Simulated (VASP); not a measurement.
**TaAl5B: relaxation of cell and atoms with PBE**

The system is TaAl5B.

```
Ta Al B
1.0
     3.76322    0.00000    0.00000
    -1.88161    3.25905    0.00000
     0.00000    0.00000    9.16244
Ta Al B
1 5 1
Direct
  0.00000 0.00000 0.00000
  0.00000 0.00000 0.18584
  0.00000 0.00000 0.81416
  0.00000 0.00000 0.41686
  0.00000 0.00000 0.58314
  0.33333 0.66667 0.50000
  0.66667 0.33333 0.50000
```

The cell was generated, and may not be a known phase.

| Quantity | Value |
| --- | --- |
| Program | VASP 6.6.1 |
| Task | relaxation of cell and atoms |
| Functional | PBE |
| Potentials or basis | VASP PAW PBE potentials, release 64 (Ta_pv, Al, B) |
| Cutoff | 500 eV |
| k mesh | 5 × 5 × 2 |
| Occupations | gaussian, width 0.2 eV |
| Spin | no spin polarisation |
| Dipole correction | no |
| Further INCAR settings | ALGO = Normal; EDIFF = 1e-07; IBRION = 2; EDIFFG = -0.08; NSW = 36; ISIF = 3 |

| Property | Result |
| --- | --- |
| Relaxed volume | 19.36 Å³/atom |
| Relaxed cell | a = 3.283 Å, b = 3.283 Å, c = 14.519 Å, α = 90.00°, β = 90.00°, γ = 120.00° |
| Space group after relaxing (to 0.1 Å) | P-6m2 (No. 187) |
| Pressure after relaxing | 0.0 GPa |
| Largest force after relaxing | 0.057 eV/Å |
| Band gap on the k mesh | zero (an odd number of electrons rules out a gap without spin polarisation) |

Forces in eV/Å, atoms in the order of the input:
```
Ta   0.000  0.000  0.000
Al   0.000  0.000 -0.057
Al   0.000  0.000  0.057
Al   0.000  0.000 -0.021
Al   0.000  0.000  0.021
Al   0.000  0.000  0.000
B    0.000  0.000  0.000
```

Stress tensor (GPa, compression positive):
```
 0.07  0.00  0.00
 0.00  0.07  0.00
 0.00  0.00 -0.04
```

Final structure:
```yaml
crystal:
  lattice:
    - [3.28285, 0.00000, 0.00000]
    - [-1.64142, 2.84303, 0.00000]
    - [0.00000, 0.00000, 14.51874]
  atoms:
    - { symbol: Ta, position: [0.00000, 0.00000, 0.00000] }
    - { symbol: Al, position: [0.00000, 0.00000, 0.36762] }
    - { symbol: Al, position: [0.00000, 0.00000, 0.63238] }
    - { symbol: Al, position: [0.00000, 0.00000, 0.18459] }
    - { symbol: Al, position: [0.00000, 0.00000, 0.81541] }
    - { symbol: Al, position: [0.33333, 0.66667, 0.50000] }
    - { symbol: B, position: [0.66667, 0.33333, 0.50000] }
```

Levels at points of the mesh, in eV from the Fermi level:
```
           k point  band 11  band 12  band 13  band 14  band 15  band 16  band 17  band 18
(0.00, 0.00, 0.00)    -0.98     0.04     0.04     0.70     0.70     1.84     2.22     2.22
(0.00, 0.00, 0.50)    -0.30     0.04     0.04     0.66     0.70     0.70     2.22     2.22
```

It took 11 min on 1 thread of Intel Xeon 8481C (shared host), peak memory 0.25 GiB.

Caveat: the k points lie up to 0.44 Å⁻¹ apart in the final cell, too coarse for converged energies and pressures of a metal; the volume moved by over 15 % at a fixed basis, so the end points are rough; the highest band is partly filled, so the run has too few bands; spin-orbit coupling is left out, which moves the levels of the heavy elements; the relaxation stopped at a loose force limit of 0.08 eV/Å, so its end isn't a converged minimum.
